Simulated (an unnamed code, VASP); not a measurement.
# One calculation of ZrWS3, two programs

Contents of INCAR:

```
SYSTEM = ZrWS3
ALGO = Normal ; EDIFF = 1E-6
EDIFFG = -0.04 ; ENCUT = 600
GGA = PE ; IBRION = 2
ISIF = 3 ; ISMEAR = 0
LASPH = .True. ; LCHARG = .False.
LREAL = .False. ; LWAVE = .False.
NELM = 100 ; NSW = 90
PREC = Accurate ; SIGMA = 0.1
```

KPOINTS

```
k-points
0
Gamma
  4 4 4
  0 0 0
```

The input POSCAR:

```
ZrWS3
1.0
    3.3931678800     -3.7806707000      0.0000000000
    3.3931678800      3.7806707000      0.0000000000
    0.0000000000      0.0000000000      4.2664678200
Zr W S
1 1 3
Direct
    0.0000000000      0.0000000000      0.5000000000
    0.5000000000      0.5000000000      0.0000000000
    0.2660575000      0.7339425000      0.0000000000
    0.7339425000      0.2660575000      0.0000000000
    0.0000000000      0.0000000000      0.0000000000
```

Input for the unnamed code:

```yaml
crystal:
  lattice:
    - [3.39316788, -3.7806707, 0.0]
    - [3.39316788, 3.7806707, 0.0]
    - [0.0, 0.0, 4.26646782]
  atoms:
    - { symbol: Zr, position: [0.0, 0.0, 0.5] }
    - { symbol: W, position: [0.5, 0.5, 0.0] }
    - { symbol: S, position: [0.2660575, 0.7339425, 0.0] }
    - { symbol: S, position: [0.7339425, 0.2660575, 0.0] }
    - { symbol: S, position: [0.0, 0.0, 0.0] }
basis:
  ecutwfc: 420
kpoints:
  mp_grid: { grid: [4, 4, 4] }
hamiltonian:
  xc: pbe
scf:
  occupations: { method: gaussian, width: 0.1 }
  lower_state_search: "off"
output:
  forces: true
  stress: true
  eigenvalues: true
relax:
  adjacent_minimum: "off"
  f_tol: 0.04
  max_steps: 70
  cell: { stress_tol: 0.4 }
```

Alike in both runs: task relaxation of cell and atoms; functional PBE; k mesh 4 × 4 × 4; occupations gaussian, width 0.1 eV; no spin polarisation.

```csv
,VASP,unnamed code
version,VASP 6.6.1,unnamed code
potentials or method,"VASP PAW PBE potentials, release 64 (Zr_sv, W_sv, S)","scalar-relativistic, plane waves, PAW"
plane-wave cutoff (eV),600,420
valence electrons in the cell,44,44
```

```tsv
	VASP	unnamed code	unnamed code less VASP
gap on the k mesh at the Fermi level, each at its own relaxed structure (eV)	none	none	-
relaxed volume (Å³/atom)	24.79	24.72	-0.070
relaxed length of the cell vector where the two differ most in proportion (Å)	5.975	5.958	-0.0169
```

A gap of «none» marks a metal or a gap that the smearing closes.

The k mesh is coarse, so the values compare programs but aren't converged. Neither program's run includes spin-orbit coupling.

How long it took:

- unnamed code: 64 s of wall time on 1 thread of an Arm Neoverse V2, started by `dft run input.yaml --threads 1 --pin off --max-ram 2560MiB --backend cpu --events-out ev --progress --plain --runs-dir out`.

Each run was timed once on a host shared with other jobs, which can slow it. The unnamed code's time covers its whole relaxation, of 17 steps. The unnamed code was a development build.
